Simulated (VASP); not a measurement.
**CrO2: single point with PBE+U**

CrO2:

```
Cr O
1.0
     4.42100    0.00000    0.00000
     0.00000    4.42100    0.00000
     0.00000    0.00000    2.91700
Cr O
2 4
Cartesian
  0.0000 0.0000 0.0000
  2.2105 2.2105 1.4585
  1.3307 1.3307 0.0000
  0.8798 3.5412 1.4585
  3.0903 3.0903 0.0000
  3.5412 0.8798 1.4585
```

```json
{
  "Program": "VASP 6.6.1",
  "Task": "single point",
  "Functional": "PBE",
  "Potentials or basis": "VASP PAW PBE potentials, release 64 (Cr_pv, O)",
  "Cutoff": "520 eV",
  "k mesh": "6 × 6 × 9",
  "Occupations": "fermi-dirac, width 0.05 eV",
  "Spin": "no spin polarisation",
  "Hubbard terms": "Cr d U = 3.5 eV",
  "Dipole correction": "no",
  "Further INCAR settings": "ALGO = Normal; EDIFF = 1e-06; NBANDS = 33"
}
```

```
Pressure               : 0.9 GPa
Largest force          : 0.668 eV/Å
Band gap on the k mesh : zero (bands 24 and 25 overlap by 0.47 eV)
```

Forces in eV/Å, atoms in the order of the input:
```
Cr   0.000  0.000  0.000
Cr   0.000  0.000  0.000
O   -0.472 -0.472  0.000
O    0.472 -0.472  0.000
O    0.472  0.472  0.000
O   -0.472  0.472  0.000
```

Stress tensor (GPa, compression positive):
```
 5.53  0.00  0.00
 0.00  5.53  0.00
 0.00  0.00 -8.45
```

Levels at points of the mesh, in eV from the Fermi level:
```
           k point  band 20  band 21  band 22  band 23  band 24  band 25  band 26  band 27  band 28  band 29
(0.00, 0.00, 0.00)    -1.56    -1.56    -1.11    -1.05    -0.54    -0.36    -0.36     0.09     1.56     2.20
(0.50, 0.00, 0.00)    -3.30    -1.89    -1.89    -0.36    -0.36     0.29     0.29     1.29     1.29     3.66
(0.50, 0.50, 0.00)    -2.79    -2.46    -2.46    -0.97    -0.97    -0.34    -0.34     1.66     1.66     3.18
```

Eigenvalues of the final occupation matrices:
```csv
site,spin,trace,eigenvalues
site 1 d,1,2.02,0.28 0.35 0.37 0.45 0.58
site 1 d,2,2.02,0.28 0.35 0.37 0.45 0.58
site 2 d,1,2.02,0.28 0.35 0.37 0.45 0.58
site 2 d,2,2.02,0.28 0.35 0.37 0.45 0.58
```

Run time: 69 s on 1 thread of Intel(R) Xeon(R) 6975P-C (Granite Rapids), on a shared host, peak memory 0.21 GiB.

Caveat: the stress differs along the axes, from -8 to 6 GPa; the run has no spin polarisation; U without spin polarisation on a metal has little footing. Spin polarisation is off, so any magnetic state and its effect on volume and gap are missing.
